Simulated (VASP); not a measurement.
Crystal: Ta2F.

```xyz
3
Lattice="1.6030 0.9255 5.4480 -1.6030 0.9255 5.4480 0.0000 -1.8510 5.4480" Properties=species:S:1:pos:R:3 pbc="T T T"
Ta    0.0000    0.0000   12.0903
Ta    0.0000    0.0000    4.2535
F     0.0000    0.0000    0.0000
```

The cell was generated, and may not be a known phase.

```yaml
Program: VASP 6.6.1
Task: relaxation of cell and atoms
Functional: PBE
Potentials_or_basis: VASP PAW PBE potentials, release 64 (Ta_pv, F)
Cutoff: 600 eV
k_mesh: 6 × 6 × 6
Occupations: gaussian, width 0.1 eV
Spin: no spin polarisation
```

At the start: pressure 3.2 GPa; volume 16.16 Å³/atom.

Question: How do energy, volume and symmetry change on relaxing?

Answer: Over 17 steps the energy falls by 1003.1 meV/atom and the volume is 16.33 Å³/atom (+1.0 %); space group R-3m (No. 166, to 0.1 Å) before and after.

Step by step:
| step | energy change (eV) | largest force (eV/Å) | pressure (GPa) | volume (Å³) |
| --- | --- | --- | --- | --- |
| 1 | 0.0000 | 3.9819 | 3.24 | 48.49 |
| 2 | -1.2133 | 2.6319 | -14.78 | 50.78 |
| 3 | -1.8638 | 2.3156 | -19.02 | 52.90 |
| 4 | -0.4290 | 6.6557 | 4.36 | 57.06 |
| 5 | -1.9914 | 2.2578 | -18.38 | 53.59 |
| 6 | -2.0121 | 0.8087 | -10.67 | 55.33 |
| 7 | -2.1106 | 1.5502 | -16.44 | 54.27 |
| 8 | -1.8944 | 5.6447 | 14.85 | 47.92 |
| 9 | -2.4175 | 0.7233 | -5.18 | 51.17 |
| 10 | -2.7643 | 0.2421 | -0.33 | 48.55 |
| 11 | -2.8841 | 0.0578 | 6.20 | 46.19 |
| 12 | -2.8840 | 0.0816 | 7.10 | 45.93 |
| 13 | -2.9513 | 0.9964 | -0.65 | 47.88 |
| 14 | -2.9516 | 0.9474 | -0.17 | 47.75 |
| 15 | -2.9923 | 0.5601 | -0.09 | 48.33 |
| 16 | -3.0092 | 0.0630 | 0.21 | 48.90 |
| 17 | -3.0094 | 0.0109 | 0.26 | 48.98 |

Final structure:
```
CELL_PARAMETERS angstrom
1.57227 0.90775 5.71935
-1.57227 0.90775 5.71935
0.00000 -1.81550 5.71935
ATOMIC_POSITIONS crystal
Ta 0.77684 0.77684 0.77684
Ta 0.22316 0.22316 0.22316
F 0.00000 0.00000 0.00000
```

Caveat: the k points lie up to 0.39 Å⁻¹ apart in the final cell, too coarse for converged energies and pressures of a metal.

Cost: the PBE cell relaxation behind this (3 atoms in its input) needed 12 min on one MPI rank of Intel Xeon Platinum 8488C (Sapphire Rapids). Launch command: `mpirun -np 1 vasp_std > vasp.out`. The host was shared with other jobs, which can slow a run.
